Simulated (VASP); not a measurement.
# Bi4Se3 (Pm-3m) in VASP: a series of runs

Runs on Bi4Se3. Level: PBE. Tasks: single point.

Everything below comes from runs of VASP 6.6.1. Logs are shortened: lines on timing, memory, paths and dates and some standing lists are left out, and cuts for length are marked.

### Step 1. The cell of the first run

It takes space group Pm-3m (No. 221, cubic). Conventional cell: a = 6.052 Å, b = 6.052 Å, c = 6.052 Å, α = 90.00°, β = 90.00°, γ = 90.00°. Bi (site symmetry 4/mmm) has 2 Bi at 3.03 Å and 4 Se at 3.03 Å within 4.0 Å. Bi (site symmetry m-3m) has 6 Bi at 3.03 Å within 4.0 Å. Within 4.0 Å of Se (site symmetry 4/mmm) lie 4 Bi at 3.03 Å.

### Step 2. Single point, PBE

The input, INCAR:

```
SYSTEM = Bi4Se3
  PREC = Accurate
  ENCUT = 520
  EDIFF = 1E-6
  ISMEAR = 0
  SIGMA = 0.1
  LREAL = .FALSE.
  LASPH = .TRUE.
  NELM = 100
  ALGO = Normal
  ISIF = 2
  LWAVE = .FALSE.
  LCHARG = .TRUE.
  GGA = PE
  LELF = .TRUE.
  LVHAR = .TRUE.
  NBANDS = 48
```

The input, KPOINTS:

```
regular mesh
0
G
  4 4 4
  0 0 0
```

The input, POSCAR:

```
Bi4Se3
1.0
    6.0519330900      0.0000000000      0.0000000000
    0.0000000000      6.0519330900      0.0000000000
    0.0000000000      0.0000000000      6.0519330900
Bi Se
4 3
Direct
    0.5000000000      0.0000000000      0.0000000000
    0.0000000000      0.5000000000      0.0000000000
    0.0000000000      0.0000000000      0.5000000000
    0.0000000000      0.0000000000      0.0000000000
    0.0000000000      0.5000000000      0.5000000000
    0.5000000000      0.0000000000      0.5000000000
    0.5000000000      0.5000000000      0.0000000000
```

Potentials or basis: VASP PAW PBE potentials, release 64 (Bi_d, Se).

The run is started by

```bash
cat potpaw_PBE.64/Bi_d/POTCAR potpaw_PBE.64/Se/POTCAR > POTCAR
mpirun -np 1 vasp_std > vasp.out
```

OUTCAR:

```text
SYSTEM = Bi4Se3
   PREC = Accurate
   ENCUT = 520
   EDIFF = 1E-6
   ISMEAR = 0
   LREAL = .FALSE.
   LASPH = .TRUE.
   NELM = 100
   ISIF = 2
   GGA = PE

 ion  position               nearest neighbor table
   1  0.500  0.000  0.000-   4 3.03   6 3.03   7 3.03   6 3.03   7 3.03   4 3.03
   2  0.000  0.500  0.000-   4 3.03   5 3.03   7 3.03   5 3.03   4 3.03   7 3.03
   3  0.000  0.000  0.500-   4 3.03   5 3.03   6 3.03   4 3.03   5 3.03   6 3.03
   4  0.000  0.000  0.000-   1 3.03   2 3.03   3 3.03   3 3.03   2 3.03   1 3.03
   5  0.000  0.500  0.500-   2 3.03   3 3.03   2 3.03   3 3.03
   6  0.500  0.000  0.500-   1 3.03   3 3.03   1 3.03   3 3.03
   7  0.500  0.500  0.000-   1 3.03   2 3.03   1 3.03   2 3.03

  LATTYP: Found a simple cubic cell.
 ALAT       =     6.0519330900

  Lattice vectors:

 A1 = (   6.0519330900,   0.0000000000,   0.0000000000)
 A2 = (   0.0000000000,   6.0519330900,   0.0000000000)
 A3 = (   0.0000000000,   0.0000000000,   6.0519330900)

Analysis of symmetry for initial positions (statically):
=====================================================================
 Subroutine PRICEL returns:
 Original cell was already a primitive cell.

 Routine SETGRP: Setting up the symmetry group for a
 simple cubic supercell.

 Subroutine GETGRP returns: Found 48 space group operations
 (whereof 48 operations were pure point group operations)
 out of a pool of 48 trial point group operations.

The static configuration has the point symmetry O_h .

Analysis of symmetry for dynamics (positions and initial velocities):
=====================================================================
 Subroutine PRICEL returns:
 Original cell was already a primitive cell.

 Routine SETGRP: Setting up the symmetry group for a
 simple cubic supercell.

 Subroutine GETGRP returns: Found 48 space group operations
 (whereof 48 operations were pure point group operations)
 out of a pool of 48 trial point group operations.

The dynamic configuration has the point symmetry O_h .

 Subroutine INISYM returns: Found 48 space group operations
 (whereof 48 operations are pure point group operations),
 and found     1 'primitive' translations

----------------------------------------------------------------------------------------

                                     Primitive cell

  volume of cell :     221.6575

  direct lattice vectors                    reciprocal lattice vectors
     6.051933090  0.000000000  0.000000000     0.165236460  0.000000000  0.000000000
     0.000000000  6.051933090  0.000000000     0.000000000  0.165236460  0.000000000
     0.000000000  0.000000000  6.051933090     0.000000000  0.000000000  0.165236460

  length of vectors
     6.051933090  6.051933090  6.051933090     0.165236460  0.165236460  0.165236460

  position of ions in fractional coordinates (direct lattice)
     0.500000000  0.000000000  0.000000000
     0.000000000  0.500000000  0.000000000
     0.000000000  0.000000000  0.500000000
     0.000000000  0.000000000  0.000000000
     0.000000000  0.500000000  0.500000000
     0.500000000  0.000000000  0.500000000
     0.500000000  0.500000000  0.000000000

  ion indices of the primitive-cell ions
   primitive index   ion index
                 1           1
                 2           2
                 3           3
                 4           4
                 5           5
                 6           6
                 7           7

----------------------------------------------------------------------------------------

 KPOINTS: regular mesh

Automatic generation of k-mesh.
 Grid dimensions read from file:
 generate k-points for:    4    4    4

 Generating k-lattice:

  Cartesian coordinates                     Fractional coordinates (reciprocal lattice)
     0.041309115  0.000000000  0.000000000     0.250000000  0.000000000  0.000000000
     0.000000000  0.041309115  0.000000000     0.000000000  0.250000000  0.000000000
     0.000000000  0.000000000  0.041309115     0.000000000  0.000000000  0.250000000

  Length of vectors
     0.041309115  0.041309115  0.041309115

  Shift w.r.t. Gamma in fractional coordinates (k-lattice)
     0.000000000  0.000000000  0.000000000

 Subroutine IBZKPT returns following result:
 ===========================================

 Found     10 irreducible k-points:

 Following reciprocal coordinates:
            Coordinates               Weight
  0.000000  0.000000  0.000000      1.000000
  0.250000  0.000000  0.000000      6.000000
  0.500000  0.000000  0.000000      3.000000
  0.250000  0.250000  0.000000     12.000000
  0.500000  0.250000  0.000000     12.000000
  0.500000  0.500000  0.000000      3.000000
  0.250000  0.250000  0.250000      8.000000
  0.500000  0.250000  0.250000     12.000000
  0.500000  0.500000  0.250000      6.000000
  0.500000  0.500000  0.500000      1.000000
   k-points           NKPTS =     10   k-points in BZ     NKDIM =     10   number of bands    NBANDS=     48
   number of dos      NEDOS =    301   number of ions     NIONS =      7
   total plane-waves  NPLWV = 110592
   dimension x,y,z NGX =    48 NGY =   48 NGZ =   48
   dimension x,y,z NGXF=    96 NGYF=   96 NGZF=   96
   ions per type =               4   3
   NGX,Y,Z   is equivalent  to a cutoff of  13.19, 13.19, 13.19 a.u.
   NGXF,Y,Z  is equivalent  to a cutoff of  26.37, 26.37, 26.37 a.u.
 SYSTEM =  Bi4Se3
   PREC   = accura    normal or accurate (medium, high low for compatibility)
   ISTART =      0    job   : 0-new  1-cont  2-samecut
   ICHARG =      2    charge: 1-file 2-atom 10-const
   ISPIN  =      1    spin polarized calculation?
   LNONCOLLINEAR =      F non collinear calculations
   LSORBIT =      F    spin-orbit coupling
   LASPH  =      T    aspherical Exc in radial PAW
   ENCUT  =  520.0 eV  38.22 Ry    6.18 a.u.  11.25 11.25 11.25*2*pi/ulx,y,z
   NELM   =    100;   NELMIN=  2; NELMDL= -5     # of ELM steps
   EDIFF  = 0.1E-05   stopping-criterion for ELM
   LREAL  =      F    real-space projection
   EDIFFG = 0.1E-04   stopping-criterion for IOM
   NSW    =      0    number of steps for IOM
   IBRION =     -1    ionic relax: 0-MD 1-quasi-New 2-CG
   NFREE  =      0    steps in history (QN), initial steepest desc. (CG)
   ISIF   =      2    stress and relaxation
   ISYM   =      2    0-nonsym 1-usesym 2-fastsym
   POTIM  = 0.5000    time-step for ionic-motion
   TEBEG  =    0.0;   TEEND  =   0.0 temperature during run
   PSTRESS=    0.0 pullay stress
   NELECT =      78.0000    total number of electrons
   NUPDOWN=      -1.0000    fix difference up-down
   EMIN   =  10.00;   EMAX   =-10.00  energy-range for DOS
   EFERMI =   0.00;   METHOD = LEGACY
   ISMEAR =     0;   SIGMA  =   0.10  broadening in eV -4-tet -1-fermi 0-gaus
   EFERMI_NEDOS =   21; number of points for ismear=-14 and -15
   IALGO  =     38    algorithm
   IMIX   =      4    mixing-type and parameters
     AMIX     =   0.40;   BMIX     =  1.00
     AMIX_MAG =   1.60;   BMIX_MAG =  1.00
  volume/ion in A,a.u.               =      31.67       213.69
  Fermi-wavevector in a.u.,A,eV,Ry     =   1.155790  2.184126 18.175348  1.335850
  Thomas-Fermi vector in A             =   2.292416
   LORBIT       =      0    0 simple, 1 ext, 2 COOP (PROOUT), +10 PAW based schemes
   GGA     = PE    functional components
   LHFCALC =     F    Hartree Fock is set to
   AEXX    =    0.0000 exact exchange contribution
   IVDW    =     0    specifies the selected vdW correction
   LEPSILON=     F    determine dielectric tensor
   LRPA    =     F    only Hartree local field effects (RPA)
 non-spin polarized calculation
 Gauss-broadening in eV      SIGMA  =   0.10
  energy-cutoff  :      520.00
  volume of cell :      221.66
 maximum number of plane-waves:      6031
 NGX is ok and might be reduce to    48
   NGX = 23   NGY = 23   NGZ = 23

 number of electron      78.0000040 magnetization

 Free energy of the ion-electron system (eV)
  ---------------------------------------------------
  ext. energy  EPLUGINS =         0.00000000
  ---------------------------------------------------
  free energy    TOTEN  =       -26.10632014 eV

  energy without entropy =      -26.09665921  energy(sigma->0) =      -26.10148968

 E-fermi :   4.6447     XC(G=0):  -9.2294

 val. band max:        4.5742813761   @ k =   0.5000   0.5000   0.5000
 cond. band min:       4.7743792037   @ k =   0.5000   0.5000   0.5000
 fundamental gap:      0.2000978276
 Fermi energy:         4.6446681801

 k-point     1 :       0.0000    0.0000    0.0000
  band No.  band energies     occupation
      1     -18.7766      2.00000
      2     -18.7766      2.00000
      3     -18.5868      2.00000
      4     -18.5803      2.00000
      5     -18.5803      2.00000
      6     -18.5803      2.00000
[... 40 lines left out ...]
     47       9.2139      0.00000
     48       9.2139      0.00000

 k-point     2 :       0.2500    0.0000    0.0000
  band No.  band energies     occupation
      1     -18.7765      2.00000
      2     -18.7252      2.00000
      3     -18.5801      2.00000
      4     -18.5786      2.00000
      5     -18.5651      2.00000
      6     -18.5651      2.00000
[... 40 lines left out ...]
     47       9.5416      0.00000
     48       9.5416      0.00000

 k-point     3 :       0.5000    0.0000    0.0000
  band No.  band energies     occupation
      1     -18.7763      2.00000
      2     -18.6720      2.00000
      3     -18.5799      2.00000
      4     -18.5553      2.00000
      5     -18.5444      2.00000
      6     -18.5444      2.00000
[... 40 lines left out ...]
     47       8.9375      0.00000
     48      10.0652      0.00000

 k-point     4 :       0.2500    0.2500    0.0000
  band No.  band energies     occupation
      1     -18.7524      2.00000
      2     -18.6919      2.00000
      3     -18.5741      2.00000
      4     -18.5654      2.00000
      5     -18.5645      2.00000
      6     -18.5506      2.00000
[... 40 lines left out ...]
     47       9.4519      0.00000
     48       9.5499      0.00000

 k-point     5 :       0.5000    0.2500    0.0000
  band No.  band energies     occupation
      1     -18.7459      2.00000
      2     -18.6354      2.00000
      3     -18.5647      2.00000
      4     -18.5556      2.00000
      5     -18.5442      2.00000
      6     -18.5309      2.00000
[... 40 lines left out ...]
     47       9.1588      0.00000
     48       9.6858      0.00000

 k-point     6 :       0.5000    0.5000    0.0000
  band No.  band energies     occupation
      1     -18.7298      2.00000
      2     -18.5556      2.00000
      3     -18.5556      2.00000
      4     -18.5440      2.00000
      5     -18.5440      2.00000
      6     -18.5179      2.00000
[... 40 lines left out ...]
     47       8.6549      0.00000
     48      10.8110      0.00000

 k-point     7 :       0.2500    0.2500    0.2500
  band No.  band energies     occupation
      1     -18.6918      2.00000
      2     -18.6918      2.00000
      3     -18.5713      2.00000
      4     -18.5510      2.00000
      5     -18.5502      2.00000
      6     -18.5502      2.00000
[... 40 lines left out ...]
     47       9.2071      0.00000
     48       9.2071      0.00000

 k-point     8 :       0.5000    0.2500    0.2500
  band No.  band energies     occupation
      1     -18.6917      2.00000
      2     -18.6217      2.00000
      3     -18.5560      2.00000
      4     -18.5505      2.00000
      5     -18.5307      2.00000
      6     -18.5307      2.00000
[... 40 lines left out ...]
     47       8.6074      0.00000
     48       8.8526      0.00000

 k-point     9 :       0.5000    0.5000    0.2500
  band No.  band energies     occupation
      1     -18.6598      2.00000
      2     -18.5560      2.00000
      3     -18.5560      2.00000
      4     -18.5306      2.00000
      5     -18.5306      2.00000
      6     -18.5178      2.00000
[... 40 lines left out ...]
     47       7.0990      0.00000
     48       8.2407      0.00000

 k-point    10 :       0.5000    0.5000    0.5000
  band No.  band energies     occupation
      1     -18.5560      2.00000
      2     -18.5560      2.00000
      3     -18.5560      2.00000
      4     -18.5177      2.00000
      5     -18.5177      2.00000
      6     -18.5177      2.00000
[... 40 lines left out ...]
     47       4.9834      0.00000
     48       5.0754      0.00000

------------------------ aborting loop because EDIFF is reached ----------------------------------------

  FORCE on cell =-STRESS in cart. coord.  units (eV):
  Direction    XX          YY          ZZ          XY          YZ          ZX
  --------------------------------------------------------------------------------------
  -------------------------------------------------------------------------------------
  Total        2.3076873      2.3076873      2.3076873      0.0000000      0.0000000     -0.0000000
  in kB       16.6803515     16.6803515     16.6803515      0.0000000      0.0000000     -0.0000000
  external PRESSURE =      16.6803515 kB  Pullay stress =       0.0000000 kB

 VOLUME and BASIS-vectors are now :
 -----------------------------------------------------------------------------
  energy-cutoff  :      520.00
  volume of cell :      221.66
      direct lattice vectors                 reciprocal lattice vectors
     6.051933090  0.000000000  0.000000000     0.165236460  0.000000000  0.000000000
     0.000000000  6.051933090  0.000000000     0.000000000  0.165236460  0.000000000
     0.000000000  0.000000000  6.051933090     0.000000000  0.000000000  0.165236460

 POSITION                                       TOTAL-FORCE (eV/Angst)
 -----------------------------------------------------------------------------------
      3.02597      0.00000      0.00000         0.000000      0.000000      0.000000
      0.00000      3.02597      0.00000         0.000000      0.000000      0.000000
      0.00000      0.00000      3.02597         0.000000      0.000000      0.000000
      0.00000      0.00000      0.00000         0.000000      0.000000      0.000000
      0.00000      3.02597      3.02597         0.000000      0.000000      0.000000
      3.02597      0.00000      3.02597         0.000000      0.000000      0.000000
      3.02597      3.02597      0.00000         0.000000      0.000000      0.000000
 -----------------------------------------------------------------------------------
    total drift:                                0.000000      0.000000      0.000000

  FREE ENERGIE OF THE ION-ELECTRON SYSTEM (eV)
  ---------------------------------------------------
  free  energy   TOTEN  =       -26.1063201397 eV

  energy  without entropy=      -26.0966592121  energy(sigma->0) =      -26.10148968
```

Run time: 95 s. Hardware: 1 thread of Intel Xeon Platinum 8259CL at 2.50GHz (Skylake/Cascade Lake), shared host; peak memory 0.36 GiB.

What came out:

- Free energy: -26.1063 eV
- Pressure: 1.7 GPa

Caveat: spin-orbit coupling is left out, which moves the levels of the heavy elements.

(Continued in part 2 of 2.)
